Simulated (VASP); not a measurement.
Set up this calculation in VASP 6.6.1, as the native input.

- Task: relaxation of cell and atoms
- Functional: r2SCAN
- Potentials or basis: VASP PAW PBE potentials, release 64 (Cs_sv)
- Cutoff: 600 eV
- k mesh: 6 × 6 × 6
- Occupations: fermi-dirac, width 0.05 eV
- Spin: no spin polarisation
- Dipole correction: no
- Further INCAR settings: ALGO = Normal; EDIFF = 1e-06; IBRION = 2; EDIFFG = -0.01; NSW = 60; ISIF = 3

Crystal: Cs.

```xyz
1
Lattice="3.0190 -4.3381 0.0000 3.0190 4.3381 0.0000 -2.5749 0.0000 4.4139" Properties=species:S:1:pos:R:3 pbc="T T T"
Cs   -1.2875    0.0000    2.2069
```

One way to write it, as run:

POSCAR

```
Cs
1.0
    3.0190110000     -4.3381320000      0.0000000000
    3.0190110000      4.3381320000      0.0000000000
   -2.5749360000      0.0000000000      4.4138870000
Cs
1
Direct
    0.0000000000      0.0000000000      0.5000000000
```

INCAR.step1

```
SYSTEM = Cs
PREC = Accurate ; ENCUT = 600
ISMEAR = -1 ; SIGMA = 0.05
LREAL = .FALSE. ; LASPH = .TRUE.
NELM = 60 ; GGA = PE
ALGO = Normal ; EDIFF = 1E-4
LWAVE = .TRUE. ; LCHARG = .FALSE.
```

INCAR.step2

```
SYSTEM = Cs
PREC = Accurate ; ENCUT = 600
EDIFF = 1E-6 ; ISMEAR = -1
SIGMA = 0.05 ; LREAL = .FALSE.
LASPH = .TRUE. ; NELM = 60
ALGO = Normal ; ISIF = 3
LWAVE = .FALSE. ; LCHARG = .FALSE.
METAGGA = R2SCAN ; LMIXTAU = .TRUE.
IBRION = 2 ; NSW = 60
EDIFFG = -0.01 ; ISTART = 1
```

KPOINTS

```
regular mesh
0
G
  6 6 6
  0 0 0
```

Potentials or basis: VASP PAW PBE potentials, release 64 (Cs_sv).

Launch:

```bash
$ cat potpaw_PBE.64/Cs_sv/POTCAR > POTCAR
$ cp INCAR.step1 INCAR
$ mpirun -np 1 vasp_std > vasp.out
$ cp INCAR.step2 INCAR
$ mpirun -np 1 vasp_std > vasp.out
```

Results of the run:

```
Relaxed volume                        : 123.66 Å³/atom
Relaxed cell                          : a = 5.420 Å, b = 5.420 Å, c = 5.344 Å, α = 108.22°, β = 108.22°, γ = 109.99°
Space group after relaxing (to 0.1 Å) : C2/m (No. 12)
Energy gained by relaxing             : 4.4 meV/atom
Ionic steps                           : 7
Pressure after relaxing               : 0.0 GPa
Band gap on the k mesh                : zero (an odd number of electrons rules out a gap without spin polarisation)
```

Caveat: the PAW data sets were made with another functional, which shifts forces and pressure a little; spin-orbit coupling is left out, which moves the levels of the heavy elements.

Run time: 31 min on 1 thread of AMD EPYC 7R13 Processor (Zen 3) (shared host), peak memory 0.3 GiB.
